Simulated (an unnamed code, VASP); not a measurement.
# Two plane-wave programs on Te2Mo

```
CELL_PARAMETERS angstrom
3.56023 0.00000 0.00000
-1.78012 3.08325 0.00000
0.00000 0.00000 17.52406
ATOMIC_POSITIONS crystal
Te 0.32585 0.65595 0.89617
Te 0.33333 0.66667 0.10214
Mo 0.00000 0.00000 0.00000
```

Change from the starting cell: one atom moved.

Alike in both runs: task single point; functional PBE; k mesh 9 × 9 × 2; occupations gaussian, width 0.02 eV; no spin polarisation.

|  | VASP | unnamed code |
| --- | --- | --- |
| version | VASP 6.6.1 | unnamed code |
| potentials or method | VASP PAW PBE potentials, release 64 (Te, Mo_sv) | scalar-relativistic, plane waves, PAW |
| plane-wave cutoff (eV) | 520 | 420 |
| valence electrons in the cell | 26 | 46 |

|  | VASP | unnamed code | unnamed code less VASP |
| --- | --- | --- | --- |
| gap on the k mesh at the Fermi level (eV) | 1.06 | 1.06 | +0.001 |
| least direct gap on the mesh (eV) | 1.06 | 1.06 | +0.001 |
| rms of the force components (eV/Å) | 0.161 | 0.161 | -0.0008 |

Atom by atom the forces differ by 0.006 eV/Å (rms over components). With one functional, cell and mesh, what is left measures potentials, basis and numerics. VASP's potentials hold 26 valence electrons a cell and the unnamed code's 46, so a difference there can come from the potentials and not from the codes. The unnamed code's warnings: xc potential rough in thin density.

Spin-orbit coupling is off throughout.

How long it took:

- unnamed code: 61 s of wall time on 1 thread (processor not recorded), started by `dft run input.yaml --threads 1 --pin off --max-ram 1331MiB --backend cpu --events-out ev --progress --plain --runs-dir out`.

Each run was timed once on a host shared with other jobs, which can slow it. A time includes anything else that the run computed. The unnamed code was a development build.
